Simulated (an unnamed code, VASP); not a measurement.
# One calculation of GaSb, two programs

The input INCAR:

```
  PREC = Accurate
  ENCUT = 520
  EDIFF = 1E-6
  ISMEAR = 0
  SIGMA = 0.15
  LREAL = False
  LASPH = True
  NELM = 60
  ALGO = Normal
  ISIF = 2
  LWAVE = False
  LCHARG = True
  GGA = PE
  LELF = True
  LVHAR = True
  NBANDS = 16
```

KPOINTS

```
Automatic mesh
0
Gamma
  24 24 24
```

Contents of POSCAR:

```
GaSb
1.0
   -2.7211176026      2.7211176026      1.6333594383
    2.7211176026     -2.7211176026      1.6333594383
    2.7211176026      2.7211176026     -1.6333594383
Ga Sb
1 1
Direct
    0.2500000000      0.7500000000      0.5000000000
    0.0000000000      0.0000000000      0.0000000000
```

Input for the unnamed code:

```yaml
crystal:
  lattice:
    - [-2.7211176026, 2.7211176026, 1.6333594383]
    - [2.7211176026, -2.7211176026, 1.6333594383]
    - [2.7211176026, 2.7211176026, -1.6333594383]
  atoms:
    - { symbol: Ga, position: [0.25, 0.75, 0.5] }
    - { symbol: Sb, position: [0.0, 0.0, 0.0] }
basis:
  ecutwfc: 420
kpoints:
  mp_grid: { grid: [24, 24, 24] }
hamiltonian:
  xc: pbe
scf:
  occupations: { method: gaussian, width: 0.15 }
output:
  forces: true
  stress: true
  eigenvalues: true
  write_density: true
  write_potential: true
  elf: true
  volumetric_format: npy
```

Alike in both runs: task single point; functional PBE; k mesh 24 × 24 × 24; occupations gaussian, width 0.15 eV; no spin polarisation.

|  | VASP | unnamed code |
| --- | --- | --- |
| version | VASP 6.6.1 | unnamed code |
| potentials or method | VASP PAW PBE potentials, release 64 (Ga_d, Sb) | scalar-relativistic, plane waves, PAW |
| plane-wave cutoff (eV) | 520 | 420 |
| valence electrons in the cell | 18 | 28 |

|  | VASP | unnamed code | unnamed code less VASP |
| --- | --- | --- | --- |
| gap on the k mesh at the Fermi level (eV) | none | none | - |
| pressure (GPa) | 0.4 | 0.3 | -0.06 |
| traceless stress, the component that is largest in VASP (GPa) | -1.62 | -1.58 | +0.038 |

A gap of «none» marks a metal or a gap that the smearing closes. VASP's potentials hold 18 valence electrons a cell and the unnamed code's 28, so a difference there can come from the potentials and not from the codes.

Spin-orbit coupling is off throughout.

Time and hardware:

- unnamed code: 56 s of wall time on 1 thread of an Intel Xeon 6975P-C (Granite Rapids), started by `dft run input.yaml --threads 1 --pin off --max-ram 2560MiB --backend cpu --events-out ev --progress --plain --runs-dir out`.

Each time is that of a single run on a host shared with other jobs, which can slow it. A run may also have computed things that aren't shown. The unnamed code was a development build. These times show the scale of the cost.
